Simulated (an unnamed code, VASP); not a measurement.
## Ti3Al in VASP and in the unnamed code

```
Ti Al
1.0
     2.90415    0.00000    0.00000
    -1.45207    2.51507    0.00000
     0.00000    0.00000    9.39492
Ti Al
3 1
Direct
  0.66667 0.33333 0.00000
  0.33333 0.66667 0.75046
  0.33333 0.66667 0.24954
  0.66667 0.33333 0.50000
```

Alike in both runs: task single point; functional PBE; k mesh 15 × 15 × 6; occupations gaussian, width 0.15 eV; no spin polarisation.

```csv
,VASP,unnamed code
version,VASP 6.6.1,unnamed code
potentials or method,"VASP PAW PBE potentials, release 64 (Ti_sv, Al)","scalar-relativistic, plane waves, PAW"
plane-wave cutoff (eV),520,520
valence electrons in the cell,39,39
```

|  | VASP | unnamed code | unnamed code less VASP |
| --- | --- | --- | --- |
| gap on the k mesh at the Fermi level (eV) | none | none | - |
| pressure (GPa) | -0.4 | -0.1 | +0.23 |
| traceless stress, the component that is largest in VASP (GPa) | -2.60 | -2.62 | -0.021 |
| rms of the force components (eV/Å) | 0.020 | 0.023 | +0.0031 |

Atom by atom the forces differ by 0.003 eV/Å (rms over components). A gap of «none» marks a metal or a gap that the smearing closes. The functional is the same, so the differences come from potentials, cutoffs and numerics.

Run times:

|  | VASP | unnamed code |
| --- | --- | --- |
| wall time | not given | 26 s |
| run on | 1 core | 2 threads |
| processor | Intel Xeon 8259CL | Arm Neoverse N1 |
| launch command | `mpirun -np 1 vasp_std > vasp.out` | `dft run input.yaml --threads 2 --pin off --max-ram 4096MiB --backend cpu --events-out ev --progress --plain --runs-dir out` |

Each time is that of a single run on a shared host, so it is rough. A run may also have computed things that aren't shown. The unnamed code was a development build. These times show the scale of the cost.
